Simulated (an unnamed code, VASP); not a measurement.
**BiH in VASP and in the unnamed code**

POSCAR

```
BiH
1.0
    0.0000000000      2.6796960000      2.6796960000
    2.6796960000      0.0000000000      2.6796960000
    2.6796960000      2.6796960000      0.0000000000
H Bi
1 1
Direct
    0.0000000000      0.0000000000      0.0000000000
    0.5000000000      0.5000000000      0.5000000000
```

Contents of INCAR.step1:

```
PREC = Accurate ; ENCUT = 550
ISMEAR = -4 ; SIGMA = 0.1
LREAL = False ; LASPH = True
NELM = 120 ; NBANDS = 15
GGA = PE ; ALGO = Normal
EDIFF = 1E-5 ; LWAVE = True
LCHARG = False ; GGA_COMPAT = False
```

INCAR.step2

```
PREC = Accurate ; ENCUT = 550
EDIFF = 1E-6 ; ISMEAR = -4
SIGMA = 0.1 ; LREAL = False
LASPH = True ; NELM = 120
ALGO = Normal ; ISIF = 2
LWAVE = False ; LCHARG = False
METAGGA = R2SCAN ; LMIXTAU = True
NBANDS = 15 ; ISTART = 1
GGA_COMPAT = False
```

Contents of KPOINTS:

```
Automatic mesh
0
Gamma
  6 6 6
```

Input for the unnamed code:

```yaml
crystal:
  lattice:
    - [0.0, 2.679696, 2.679696]
    - [2.679696, 0.0, 2.679696]
    - [2.679696, 2.679696, 0.0]
  atoms:
    - { symbol: H, position: [0.0, 0.0, 0.0] }
    - { symbol: Bi, position: [0.5, 0.5, 0.5] }
  symmetry: { tolerance: 0.0003 }
kpoints:
  mp_grid: { grid: [6, 6, 6], shift: [0, 0, 0] }
magnetization:
  spin_polarized: false
scf:
  occupations: { method: tetrahedron_uncorrected }
  mixing: { algorithm: broyden, beta: 0.5, ndim: 4 }
hamiltonian:
  pseudopotentials: { kind: paw }
  xc: r2scan
basis:
  ecutwfc: 500
output:
  forces: true
  stress: true
  eigenvalues: true
```

Alike in both runs: task single point; functional r2SCAN; k mesh 6 × 6 × 6; no spin polarisation.

|  | VASP | unnamed code |
| --- | --- | --- |
| version | VASP 6.6.1 | unnamed code |
| potentials or method | VASP PAW PBE potentials, release 64 (H, Bi_d), cutoff 550 eV | PAW plane waves |
| occupations | tetrahedron | tetrahedron-uncorrected |
| valence electrons in the cell | 16 | 16 |

```tsv
	VASP	unnamed code	unnamed code less VASP
gap on the k mesh at the Fermi level (eV)	none	none	-
pressure (GPa)	-4.2	-4.1	+0.04
```

VASP's potentials were made for PBE, not for r2SCAN. A gap of «none» marks a metal or a gap that the smearing closes. The unnamed code's warnings: band table not solved further.

Neither program's run includes spin-orbit coupling.
